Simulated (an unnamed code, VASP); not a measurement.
## One calculation of SiC, two programs

```
Si C
1.0
     3.09191    0.00000    0.00000
    -1.54595    2.67767    0.00000
     0.00000    0.00000    5.07424
Si C
2 2
Direct
  0.33333 0.66667 0.00058
  0.66667 0.33333 0.50058
  0.33333 0.66667 0.37642
  0.66667 0.33333 0.87642
```

Alike in both runs: functional PBE; k mesh 12 × 12 × 6; occupations gaussian, width 0.02 eV; no spin polarisation.

The unnamed code relaxed the structure, and its values are those at the end. VASP's run is a single point on that final structure, the one shown.

```csv
,VASP,unnamed code
version,VASP 6.6.1,unnamed code
potentials or method,"VASP PAW PBE potentials, release 64 (Si, C)","scalar-relativistic, plane waves, PAW"
plane-wave cutoff (eV),600,420
valence electrons in the cell,16,16
```

```tsv
	VASP	unnamed code	unnamed code less VASP
gap on the k mesh at the Fermi level (eV)	2.30	2.31	+0.004
least direct gap on the mesh (eV)	3.94	3.95	+0.005
pressure (GPa)	-0.2	0.0	+0.18
```

How long it took:

|  | unnamed code | VASP |
| --- | --- | --- |
| wall time | 3 s | not given |
| run on | 8 threads | 1 core |
| processor | Intel Xeon 6975P-C (Granite Rapids) | Intel Xeon 8259CL |
| launch command | `dft run input.yaml --threads 8 --pin off --max-ram 22528MiB --backend cpu --events-out ev --progress --plain --runs-dir out` | `mpirun -np 1 vasp_std > vasp.out` |

Each time is that of a single run on a host shared with other jobs, which can slow it. The unnamed code's time covers its whole relaxation, of 8 steps. The unnamed code was a development build.
